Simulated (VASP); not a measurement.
Runs of VASP 6.6.1 on ScAl3. The structure is that of space group Pm-3m (No. 221), or close to it. The cells are those of the table. 

```tsv
task	cell	k mesh	cutoff (eV)	smearing	gap on the mesh (eV)	pressure (GPa)
relaxation of cell and atoms	relaxed to 22 GPa from a = 3.941 Å, 4 atoms	10 × 10 × 10	600	fermi-dirac 0.15 eV	none	22.0
single point	a = 3.908 Å, 4 atoms	14 × 14 × 14	520	gaussian 0.1 eV	none	14.6
single point	a = 4.316 Å, 4 atoms	14 × 14 × 14	520	gaussian 0.1 eV	none	(b)
single point	a = 3.827 Å, 4 atoms	14 × 14 × 14	520	gaussian 0.1 eV	none	(a)
single point	a = 3.990 Å, 4 atoms	14 × 14 × 14	520	gaussian 0.1 eV	none	6.5
single point	a = 4.153 Å, 4 atoms	14 × 14 × 14	520	gaussian 0.1 eV	none	-4.8
single point	a = 4.234 Å, 4 atoms	14 × 14 × 14	520	gaussian 0.1 eV	none	-8.4
single point	a = 4.071 Å, 4 atoms	14 × 14 × 14	520	gaussian 0.1 eV	none	0.1
```

Alike in all rows: level PBEsol; potentials or basis VASP PAW PBE potentials, release 64 (Sc_sv, Al); no spin polarisation.

**Question.** Fill in the values left out.

**Answer.** (a) 25.0; (b) -11.1.

Caveats: the PAW data sets were made with another functional, which shifts forces and pressure a little; the cell stands under pressure (at least some runs); the cell stands under tension (at least some runs); the cell is relaxed towards a set pressure, so the run minimises the enthalpy, not the energy (at least some runs).

A gap of «none» marks levels without a gap at the run's occupations.

Wall time of the runs with 4 atoms in the input: PBEsol single point (7 runs), 40 to 93 s each on one MPI rank of Intel Xeon 6975P-C (Granite Rapids); PBEsol cell relaxation, 3.7 min on one MPI rank of AMD EPYC 7R43 (Zen 3). Launch command: `mpirun -np 1 vasp_std > vasp.out`. Each time covers all that its run computed. The hosts were shared with other jobs, which can slow a run.
